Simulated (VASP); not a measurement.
Set up this calculation in VASP 6.6.1, as the native input.

```yaml
Task: single point
Functional: PBE
Potentials_or_basis: VASP PAW PBE potentials, release 64 (Sb, As, N)
Cutoff: 600 eV
k_mesh: 4 × 4 × 6
Occupations: gaussian, width 0.1 eV
Spin: no spin polarisation
Dipole_correction: no
Further_INCAR_settings: ALGO = Normal; EDIFF = 1e-06; NBANDS = 18
```

The structure of SbAsN2 lies in POSCAR:

```
SbAsN2
1.0
    4.1910316200      0.0000000000      0.0000000000
    0.0000000000      4.1910316200      0.0000000000
    0.0000000000      0.0000000000      3.7368544000
Sb As N
1 1 2
Direct
    0.0000000000      0.0000000000      0.0000000000
    0.5000000000      0.5000000000      0.0000000000
    0.5000000000      0.0000000000      0.5000000000
    0.0000000000      0.5000000000      0.5000000000
```

The cell was generated, and may not be a known phase.

The input as run:

INCAR

```
SYSTEM = SbAsN2
PREC     = Accurate       ! precision mode
ENCUT    = 600            ! plane-wave cutoff, eV
EDIFF    = 1E-6           ! SCF threshold, eV
ISMEAR   = 0              ! smearing method
SIGMA    = 0.1            ! smearing width, eV
LREAL    = .FALSE.        ! projectors in reciprocal space
LASPH    = .TRUE.         ! aspherical terms in the spheres
NELM     = 120            ! most SCF steps
ALGO     = Normal         ! electronic algorithm
ISIF     = 2              ! what is computed and relaxed
LWAVE    = .FALSE.        ! write WAVECAR
LCHARG   = .FALSE.        ! write CHGCAR
GGA      = PE             ! functional
NBANDS   = 18             ! bands
GGA_COMPAT= .FALSE.
```

KPOINTS

```
regular mesh
0
G
  4 4 6
  0 0 0
```

Potentials or basis: VASP PAW PBE potentials, release 64 (Sb, As, N).

Launch:

```sh
$ cat potpaw_PBE.64/Sb/POTCAR potpaw_PBE.64/As/POTCAR potpaw_PBE.64/N/POTCAR > POTCAR
$ mpirun -np 1 vasp_std > vasp.out
```

Results of the run:

- Pressure: -15.3 GPa
- Band gap on the k mesh: zero (bands 10 and 11 overlap by 1.54 eV)

Caveat: the k points lie up to 0.37 Å⁻¹ apart, too coarse for converged energies and pressures of a metal; spin-orbit coupling is left out, which moves the levels of the heavy elements.

It used 29 s of CPU time on 1 thread of Intel Xeon 8481C, on a shared host.
